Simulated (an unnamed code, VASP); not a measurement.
# Fe in VASP and in the unnamed code

```
CELL_PARAMETERS angstrom
-1.35627 1.35627 1.35627
1.35627 -1.35627 1.35627
1.35627 1.35627 -1.35627
ATOMIC_POSITIONS crystal
Fe 0.00000 0.00000 0.00000
```

Alike in both runs: task single point; functional LDA; k mesh 22 × 22 × 22; occupations gaussian, width 0.05 eV; collinear spin.

```csv
,VASP,unnamed code
version,VASP 6.6.1,unnamed code
potentials or method,"VASP PAW LDA potentials, release 64 (Fe_sv)","scalar-relativistic, plane waves, PAW"
plane-wave cutoff (eV),690,420
valence electrons in the cell,16,16
```

```tsv
	VASP	unnamed code	unnamed code less VASP
gap on the k mesh at the Fermi level (eV)	none	none	-
pressure (GPa)	9.2	11.4	+2.22
net moment per atom (μB)	1.87	1.91	+0.036
size of the moment on the site where the two differ most (μB)	1.84	1.91	+0.065
```

LDA's correlation is that of Perdew and Zunger in VASP and of Perdew and Wang (1992) in the unnamed code. Site moments also hang on the region over which each program counts them. A gap of «none» marks a metal or a gap that the smearing closes.

Run times:

|  | VASP | unnamed code |
| --- | --- | --- |
| wall time | not given | 12 s |
| run on | 1 core | 1 thread |
| processor | Intel Xeon 6975P-C (Granite Rapids) | Intel Xeon at 2.7 GHz |
| launch command | `mpirun -np 1 vasp_std > vasp.out` | `dft run input.yaml --threads 1 --pin off --max-ram 2560MiB --backend cpu --events-out ev --progress --plain --runs-dir out` |

Each time is that of a single run on a host shared with other jobs, which can slow it. A run may also have computed things that aren't shown. The unnamed code was a development build.
